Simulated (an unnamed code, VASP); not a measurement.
**One calculation of Zr, two programs**

Contents of INCAR:

```
SYSTEM = Zr
PREC = Accurate
ENCUT = 520
EDIFF = 1E-6
ISMEAR = 0
SIGMA = 0.1
LREAL = .False.
LASPH = .True.
NELM = 100
ALGO = Normal
ISIF = 2
LWAVE = .False.
LCHARG = .True.
LDIPOL = .True.
IDIPOL = 3
DIPOL = 0.5 0.5 0.500
GGA = PS
LELF = .True.
LVHAR = .True.
LVACPOTAV = .True.
NBANDS = 77
```

KPOINTS

```
Automatic mesh
0
Gamma
  9 9 1
  0 0 0
```

POSCAR

```
Zr
1.0
    4.9795235321      0.0000000000      0.0000000000
   -2.4897617661      4.3123938776      0.0000000000
    0.0000000000      0.0000000000     25.1644098466
Zr
11
Direct
    0.6666666667      0.3333333333      0.2980399718
    0.3333333333      0.6666666667      0.3384319774
    0.0000000000      0.0000000000      0.3788239831
    0.6666666667      0.3333333333      0.4192159887
    0.3333333333      0.6666666667      0.4596079944
    0.0000000000      0.0000000000      0.5000000000
    0.6666666667      0.3333333333      0.5403920056
    0.3333333333      0.6666666667      0.5807840113
    0.0000000000      0.0000000000      0.6211760169
    0.6666666667      0.3333333333      0.6615680226
    0.3333333333      0.6666666667      0.7019600282
```

Input for the unnamed code:

```yaml
crystal:
  lattice:
    - [4.9795235321, 0.0, 0.0]
    - [-2.4897617661, 4.3123938776, 0.0]
    - [0.0, 0.0, 25.1644098466]
  atoms:
    - { symbol: Zr, position: [0.6666666667, 0.3333333333, 0.2980399718] }
    - { symbol: Zr, position: [0.3333333333, 0.6666666667, 0.3384319774] }
    - { symbol: Zr, position: [0.0, 0.0, 0.3788239831] }
    - { symbol: Zr, position: [0.6666666667, 0.3333333333, 0.4192159887] }
    - { symbol: Zr, position: [0.3333333333, 0.6666666667, 0.4596079944] }
    - { symbol: Zr, position: [0.0, 0.0, 0.5] }
    - { symbol: Zr, position: [0.6666666667, 0.3333333333, 0.5403920056] }
    - { symbol: Zr, position: [0.3333333333, 0.6666666667, 0.5807840113] }
    - { symbol: Zr, position: [0.0, 0.0, 0.6211760169] }
    - { symbol: Zr, position: [0.6666666667, 0.3333333333, 0.6615680226] }
    - { symbol: Zr, position: [0.3333333333, 0.6666666667, 0.7019600282] }
basis:
  ecutwfc: 420
kpoints:
  mp_grid: { grid: [9, 9, 1] }
hamiltonian:
  xc: pbesol
scf:
  occupations: { method: gaussian, width: 0.1 }
output:
  forces: true
  stress: true
  eigenvalues: true
efield:
  axis: 3
  dipole_correction: true
```

Alike in both runs: task single point; functional PBEsol; k mesh 9 × 9 × 1; occupations gaussian, width 0.1 eV; no spin polarisation.

|  | VASP | unnamed code |
| --- | --- | --- |
| version | VASP 6.6.1 | unnamed code |
| potentials or method | VASP PAW PBE potentials, release 64 (Zr_sv), cutoff 520 eV | scalar-relativistic, plane waves, PAW |
| valence electrons in the cell | 132 | 132 |

|  | VASP | unnamed code | unnamed code less VASP |
| --- | --- | --- | --- |
| gap on the k mesh at the Fermi level (eV) | none | none | - |
| rms of the force components (eV/Å) | 0.376 | 0.377 | +0.0008 |
| work function, face that differs most (eV) | 3.33 | 3.33 | +0.001 |

VASP's potentials were made for PBE, not for PBEsol. Atom by atom the forces differ by 0.003 eV/Å (rms over components). A gap of «none» marks a metal or a gap that the smearing closes.
